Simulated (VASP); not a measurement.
# Se (R-3m) in VASP: relaxation of cell and atoms with PBE

Aim: the relaxation of cell and atoms of Se with PBE.

Program: VASP 6.6.1. These are calculated values, not measurements. Logs are shortened: lines on timing, memory, paths and dates and some standing lists are left out, and cuts for length are marked.

## 1. The cell of the first run

It takes space group R-3m (No. 166, trigonal). The conventional cell has a = 3.187 Å, b = 3.187 Å, c = 8.445 Å, α = 90.00°, β = 90.00°, γ = 120.00°. Within 2.8 Å of Se (site symmetry 3m) lie 6 Se at 2.15 to 2.51 Å.

## 2. Relaxation of cell and atoms, PBE, target pressure 130 GPa, at which the enthalpy is minimised

Input file INCAR:

```
  PREC = Accurate
  ENCUT = 600
  EDIFF = 1E-6
  ISMEAR = -1
  SIGMA = 0.08
  LREAL = False
  LASPH = True
  NELM = 100
  ALGO = Normal
  ISIF = 3
  LWAVE = False
  LCHARG = False
  GGA = PE
  IBRION = 2
  NSW = 60
  EDIFFG = -0.005
  PSTRESS = 1300.0
```

Input file KPOINTS:

```
Automatic mesh
0
Gamma
  14 14 14
```

Input file POSCAR:

```
Se
1.0
    1.5934280738     -0.9199661273      2.8150562637
    0.0000000000      1.8399322546      2.8150562637
   -1.5934280738     -0.9199661273      2.8150562637
Se
2
Direct
    0.2320000000      0.2320000000      0.2320000000
   -0.2320000000     -0.2320000000     -0.2320000000
```

Potentials or basis: VASP PAW PBE potentials, release 64 (Se).

Command:

```console
cat potpaw_PBE.64/Se/POTCAR > POTCAR
mpirun -np 1 vasp_std > vasp.out
```

OUTCAR:

```text
PREC = Accurate
   ENCUT = 600
   EDIFF = 1E-6
   ISMEAR = -1
   LREAL = False
   LASPH = True
   NELM = 100
   ISIF = 3
   GGA = PE
   IBRION = 2
   NSW = 60
   EDIFFG = -0.005
   PSTRESS = 1300.0

 ion  position               nearest neighbor table
   1  0.232  0.232  0.232-   2 2.15   2 2.15   2 2.15   2 2.51   2 2.51   2 2.51
   2  0.768  0.768  0.768-   1 2.15   1 2.15   1 2.15   1 2.51   1 2.51   1 2.51

  LATTYP: Found a trigonal (rhomboedric) cell.
 ALAT       =     3.3630183570
 COS(alpha) =     0.5510102270

  Lattice vectors:

 A1 = (   1.5934280738,  -0.9199661273,   2.8150562637)
 A2 = (   0.0000000000,   1.8399322546,   2.8150562637)
 A3 = (  -1.5934280738,  -0.9199661273,   2.8150562637)

Analysis of symmetry for initial positions (statically):
=====================================================================
 Subroutine PRICEL returns:
 Original cell was already a primitive cell.

 Routine SETGRP: Setting up the symmetry group for a
 trigonal (rhombohedral) supercell.

 Subroutine GETGRP returns: Found 12 space group operations
 (whereof 12 operations were pure point group operations)
 out of a pool of 12 trial point group operations.

The static configuration has the point symmetry D_3d.

Analysis of symmetry for dynamics (positions and initial velocities):
=====================================================================
 Subroutine PRICEL returns:
 Original cell was already a primitive cell.

 Routine SETGRP: Setting up the symmetry group for a
 trigonal (rhombohedral) supercell.

 Subroutine GETGRP returns: Found 12 space group operations
 (whereof 12 operations were pure point group operations)
 out of a pool of 12 trial point group operations.

The dynamic configuration has the point symmetry D_3d.

 Subroutine INISYM returns: Found 12 space group operations
 (whereof 12 operations are pure point group operations),
 and found     1 'primitive' translations

----------------------------------------------------------------------------------------

                                     Primitive cell

  volume of cell :      24.7595

  direct lattice vectors                    reciprocal lattice vectors
     1.593428074 -0.919966127  2.815056264     0.313788873 -0.181166090  0.118410896
     0.000000000  1.839932255  2.815056264     0.000000000  0.362332181  0.118410896
    -1.593428074 -0.919966127  2.815056264    -0.313788873 -0.181166090  0.118410896

  length of vectors
     3.363018357  3.363018357  3.363018357     0.381189913  0.381189913  0.381189913

  position of ions in fractional coordinates (direct lattice)
     0.232000000  0.232000000  0.232000000
     0.768000000  0.768000000  0.768000000

  ion indices of the primitive-cell ions
   primitive index   ion index
                 1           1
                 2           2

----------------------------------------------------------------------------------------

 KPOINTS: Automatic mesh

Automatic generation of k-mesh.
 Grid dimensions read from file:
 generate k-points for:   14   14   14

 Generating k-lattice:

  Cartesian coordinates                     Fractional coordinates (reciprocal lattice)
     0.022413491 -0.012940435  0.008457921     0.071428571  0.000000000 -0.000000000
     0.000000000  0.025880870  0.008457921     0.000000000  0.071428571  0.000000000
    -0.022413491 -0.012940435  0.008457921    -0.000000000  0.000000000  0.071428571

  Length of vectors
     0.027227851  0.027227851  0.027227851

  Shift w.r.t. Gamma in fractional coordinates (k-lattice)
     0.000000000  0.000000000  0.000000000

 Subroutine IBZKPT returns following result:
 ===========================================

 Found    288 irreducible k-points:

 Following reciprocal coordinates:
            Coordinates               Weight
  0.000000  0.000000  0.000000      1.000000
  0.071429  0.000000  0.000000      6.000000
  0.142857  0.000000  0.000000      6.000000
  0.214286  0.000000  0.000000      6.000000
  0.285714  0.000000  0.000000      6.000000
  0.357143 -0.000000  0.000000      6.000000
[... 16 lines left out ...]
  0.214286  0.142857  0.000000     12.000000
  0.285714  0.142857  0.000000     12.000000
 [... further k-points ...]
   k-points           NKPTS =    288   k-points in BZ     NKDIM =    288   number of bands    NBANDS=     10
   number of dos      NEDOS =    301   number of ions     NIONS =      2
   total plane-waves  NPLWV =  21952
   dimension x,y,z NGX =    28 NGY =   28 NGZ =   28
   dimension x,y,z NGXF=    56 NGYF=   56 NGZF=   56
   ions per type =               2
   NGX,Y,Z   is equivalent  to a cutoff of  13.84, 13.84, 13.84 a.u.
   NGXF,Y,Z  is equivalent  to a cutoff of  27.68, 27.68, 27.68 a.u.
 SYSTEM =  unknown system
   PREC   = accura    normal or accurate (medium, high low for compatibility)
   ISTART =      0    job   : 0-new  1-cont  2-samecut
   ICHARG =      2    charge: 1-file 2-atom 10-const
   ISPIN  =      1    spin polarized calculation?
   LNONCOLLINEAR =      F non collinear calculations
   LSORBIT =      F    spin-orbit coupling
   LASPH  =      T    aspherical Exc in radial PAW
   ENCUT  =  600.0 eV  44.10 Ry    6.64 a.u.   6.72  6.72  6.72*2*pi/ulx,y,z
   NELM   =    100;   NELMIN=  2; NELMDL= -5     # of ELM steps
   EDIFF  = 0.1E-05   stopping-criterion for ELM
   LREAL  =      F    real-space projection
   EDIFFG = -.5E-02   stopping-criterion for IOM
   NSW    =     60    number of steps for IOM
   IBRION =      2    ionic relax: 0-MD 1-quasi-New 2-CG
   NFREE  =      1    steps in history (QN), initial steepest desc. (CG)
   ISIF   =      3    stress and relaxation
   ISYM   =      2    0-nonsym 1-usesym 2-fastsym
   POTIM  = 0.5000    time-step for ionic-motion
   TEBEG  =    0.0;   TEEND  =   0.0 temperature during run
   PSTRESS= 1300.0 pullay stress
   NELECT =      12.0000    total number of electrons
   NUPDOWN=      -1.0000    fix difference up-down
   EMIN   =  10.00;   EMAX   =-10.00  energy-range for DOS
   EFERMI =   0.00;   METHOD = LEGACY
   ISMEAR =    -1;   SIGMA  =   0.08  broadening in eV -4-tet -1-fermi 0-gaus
   EFERMI_NEDOS =   21; number of points for ismear=-14 and -15
   IALGO  =     38    algorithm
   IMIX   =      4    mixing-type and parameters
     AMIX     =   0.40;   BMIX     =  1.00
     AMIX_MAG =   1.60;   BMIX_MAG =  1.00
  volume/ion in A,a.u.               =      12.38        83.54
  Fermi-wavevector in a.u.,A,eV,Ry     =   1.285941  2.430076 22.499195  1.653644
  Thomas-Fermi vector in A             =   2.418045
   LORBIT       =      0    0 simple, 1 ext, 2 COOP (PROOUT), +10 PAW based schemes
   GGA     = PE    functional components
   LHFCALC =     F    Hartree Fock is set to
   AEXX    =    0.0000 exact exchange contribution
   IVDW    =     0    specifies the selected vdW correction
   LEPSILON=     F    determine dielectric tensor
   LRPA    =     F    only Hartree local field effects (RPA)
 conjugate gradient relaxation of ions
 non-spin polarized calculation
  energy-cutoff  :      600.00
  volume of cell :       24.76
 maximum number of plane-waves:       843
   NGX = 13   NGY = 13   NGZ = 13

--------------------------------------- Ionic step        1  -------------------------------------------

 number of electron      11.9999999 magnetization

 Free energy of the ion-electron system (eV)
  ---------------------------------------------------
  ext. energy  EPLUGINS =         0.00000000
  ---------------------------------------------------
  free energy    TOTEN  =         0.47067071 eV

  energy without entropy =        0.49247519  energy(sigma->0) =        0.48157295

------------------------ aborting loop because EDIFF is reached ----------------------------------------

  FORCE on cell =-STRESS in cart. coord.  units (eV):
  Direction    XX          YY          ZZ          XY          YZ          ZX
  --------------------------------------------------------------------------------------
  -------------------------------------------------------------------------------------
  Total       25.0947761     25.0947761     22.1639652      0.0000000     -0.0000000      0.0000000
  in kB     1623.8700653   1623.8700651   1434.2187978      0.0000000     -0.0000000      0.0000000
  external PRESSURE =     260.6529761 kB  Pullay stress =    1300.0000000 kB
[... 23 lines left out ...]
  enthalpy is  TOTEN    =        20.5604609111 eV   P V=       20.0897901973

--------------------------------------- Ionic step        2  -------------------------------------------

 number of electron      11.9999999 magnetization

 E-fermi :   9.2686     XC(G=0): -11.4165

 val. band max:        9.2675322002   @ k =  -0.2857   0.3571   0.2857
 cond. band min:       9.2709110100   @ k =  -0.4286   0.2143   0.2143
 fundamental gap:      0.0033788099
 Fermi energy:         9.2686469450

 k-point     1 :       0.0000    0.0000    0.0000
  band No.  band energies     occupation
      1     -10.8689      2.00000
      2       1.0413      2.00000
      3       3.6524      2.00000
      4       3.6524      2.00000
      5       5.2478      2.00000
      6       8.7054      1.99825
      7      10.3265      0.00000
      8      10.3265      0.00000
      9      14.5732      0.00000
     10      14.5732      0.00000
[... 287 lines left out ...]
 k-point    24 :       0.2857    0.1429    0.0000
  band No.  band energies     occupation
      1      -9.7758      2.00000
      2      -2.4304      2.00000
      3       2.5166      2.00000
      4       3.2568      2.00000
      5       5.7725      2.00000
      6       8.5715      1.99967
      7       9.7152      0.00750
      8      11.1778      0.00000
      9      13.0495      0.00000
     10      16.0306      0.00000

 [... further k-points ...]

------------------------ aborting loop because EDIFF is reached ----------------------------------------

  FORCE on cell =-STRESS in cart. coord.  units (eV):
  Direction    XX          YY          ZZ          XY          YZ          ZX
  --------------------------------------------------------------------------------------
  -------------------------------------------------------------------------------------
  Total       14.5658097     14.5658097      7.5490828      0.0000000     -0.0000000     -0.0000000
  in kB      714.6617118    714.6617117    370.3906998      0.0000000     -0.0000000     -0.0000000
  external PRESSURE =    -700.0952922 kB  Pullay stress =    1300.0000000 kB
[... 55 lines left out ...]
  FREE ENERGIE OF THE ION-ELECTRON SYSTEM (eV)
  ---------------------------------------------------
  free  energy   TOTEN  =        -2.5445595771 eV

  energy  without entropy=       -2.5265040773  energy(sigma->0) =       -2.53553183

  enthalpy is  TOTEN    =        19.3393511032 eV   P V=       21.8839106803

[... ionic steps 4 to 30 ...]

--------------------------------------- Ionic step       31  -------------------------------------------

 number of electron      12.0000002 magnetization

------------------------ aborting loop because EDIFF is reached ----------------------------------------

  FORCE on cell =-STRESS in cart. coord.  units (eV):
  Direction    XX          YY          ZZ          XY          YZ          ZX
  --------------------------------------------------------------------------------------
  -------------------------------------------------------------------------------------
  Total       19.1517609     19.1517607     19.1596201     -0.0000000     -0.0000000      0.0000000
  in kB     1300.3330511   1300.3330373   1300.8666602     -0.0000000     -0.0000000      0.0000000
  external PRESSURE =       0.5109162 kB  Pullay stress =    1300.0000000 kB
[... 61 lines left out ...]
  enthalpy is  TOTEN    =        17.8130524249 eV   P V=       19.1464711499

--------------------------------------- Ionic step       33  -------------------------------------------

 number of electron      12.0000002 magnetization

 Free energy of the ion-electron system (eV)
  ---------------------------------------------------
  ext. energy  EPLUGINS =         0.00000000
  ---------------------------------------------------
  free energy    TOTEN  =        -1.33513207 eV

  energy without entropy =       -1.31826261  energy(sigma->0) =       -1.32669734

 E-fermi :  13.7319     XC(G=0): -13.2544

 val. band max:       13.7278199927   @ k =  -0.4286   0.2143   0.2143
 cond. band min:      13.7347063814   @ k =  -0.2857   0.2857   0.2857
 fundamental gap:      0.0068863888
 Fermi energy:        13.7318993861

 k-point     1 :       0.0000    0.0000    0.0000
  band No.  band energies     occupation
      1      -8.9000      2.00000
      2      -1.5359      2.00000
      3       1.3970      2.00000
      4      17.7971      0.00000
      5      17.7971      0.00000
      6      20.7217      0.00000
      7      20.7217      0.00000
      8      21.0241      0.00000
      9      25.3712      0.00000
     10      25.3852      0.00000
[... 287 lines left out ...]
 k-point    24 :       0.2857    0.1429    0.0000
  band No.  band energies     occupation
      1      -6.8916      2.00000
      2      -1.0309      2.00000
      3       4.7063      2.00000
      4      10.1045      2.00000
      5      12.5021      2.00000
      6      13.0737      1.99947
      7      15.4366      0.00000
      8      19.4458      0.00000
      9      24.0216      0.00000
     10      25.1295      0.00000

 [... further k-points ...]

------------------------ aborting loop because EDIFF is reached ----------------------------------------

  FORCE on cell =-STRESS in cart. coord.  units (eV):
  Direction    XX          YY          ZZ          XY          YZ          ZX
  --------------------------------------------------------------------------------------
  -------------------------------------------------------------------------------------
  Total       19.1506854     19.1506851     19.1572949     -0.0000000     -0.0000000      0.0000000
  in kB     1300.1701054   1300.1700874   1300.6188352     -0.0000000     -0.0000000      0.0000000
  external PRESSURE =       0.3196760 kB  Pullay stress =    1300.0000000 kB
[... 17 lines left out ...]
  FREE ENERGIE OF THE ION-ELECTRON SYSTEM (eV)
  ---------------------------------------------------
  free  energy   TOTEN  =        -1.3351320742 eV

  energy  without entropy=       -1.3182626114  energy(sigma->0) =       -1.32669734

  enthalpy is  TOTEN    =        17.8130477882 eV   P V=       19.1481798625

 reached required accuracy - stopping structural energy minimisation
```

Wall time 34 min (1 thread of Intel Xeon 8259CL, shared host); peak memory 0.27 GiB.

Results:

```
Free energy                                                : -1.3351 eV
Relaxed volume                                             : 11.80 Å³/atom
Relaxed cell                                               : a = 4.404 Å, b = 4.404 Å, c = 4.404 Å, α = 33.84°, β = 33.84°, γ = 33.84°
Space group after relaxing (to 0.1 Å)                      : Fm-3m (No. 225)
Energy change on relaxing (the run minimises the enthalpy) : -902.9 meV/atom
Ionic steps                                                : 33
Pressure after relaxing                                    : 130.0 GPa
Largest force after relaxing                               : 0.004 eV/Å
Band gap on the k mesh                                     : zero (bands 6 and 7 overlap by 11.47 eV)
```

Forces in eV/Å, atoms in the order of the input:
```
Se   0.000  0.000  0.004
Se   0.000  0.000 -0.004
```

The path:
```tsv
step	energy change (eV)	largest force (eV/Å)	pressure (GPa)	volume (Å³)
1	0.0000	7.9178	156.07	24.76
2	-4.2211	3.7197	59.99	32.65
3	-3.0152	1.3852	109.09	26.97
4	1.6744	5.7312	208.19	22.41
5	-2.1162	0.0185	129.16	25.70
6	-2.0646	0.0699	130.32	25.63
7	-2.0505	0.1704	130.84	25.52
8	-2.0185	0.5541	134.95	25.03
9	-1.3635	1.0081	149.94	23.43
10	6.7176	3.0926	361.91	18.36
11	-1.0866	1.2411	154.80	23.06
12	1.2982	2.1554	215.60	20.72
13	-0.2577	1.3221	173.31	22.09
14	0.4148	1.7055	191.17	21.42
15	0.7009	1.8275	199.17	21.18
16	0.0491	1.5357	180.99	21.72
17	-1.6155	0.8390	135.14	23.39
18	-1.8371	0.7529	129.07	23.66
19	-1.8789	0.7369	127.94	23.71
20	-1.8717	0.6506	128.15	23.70
21	-1.8477	0.3854	128.87	23.66
22	-1.7868	0.1613	130.56	23.58
23	-1.8050	0.0119	130.06	23.60
24	-1.8031	0.0274	130.10	23.60
25	-1.8057	0.0264	130.03	23.60
26	-1.8133	0.0233	129.82	23.61
27	-1.8170	0.0218	129.71	23.61
28	-1.7995	0.0093	130.19	23.59
29	-1.8037	0.0123	130.11	23.60
30	-1.8049	0.0132	130.06	23.60
31	-1.8045	0.0128	130.05	23.60
32	-1.8041	0.0125	130.06	23.60
33	-1.8058	0.0044	130.03	23.60
```

Final structure:
```
Se
1.0
     1.28164   -0.73995    4.14738
     0.00000    1.47991    4.14738
    -1.28164   -0.73995    4.14738
Se
2
Direct
  0.24999 0.24999 0.24999
  0.75001 0.75001 0.75001
```

Caveat: the cell is relaxed towards a set pressure, so the run minimises the enthalpy, not the energy; a cell axis changed by over 15 % at a fixed basis, so the end point is rough.
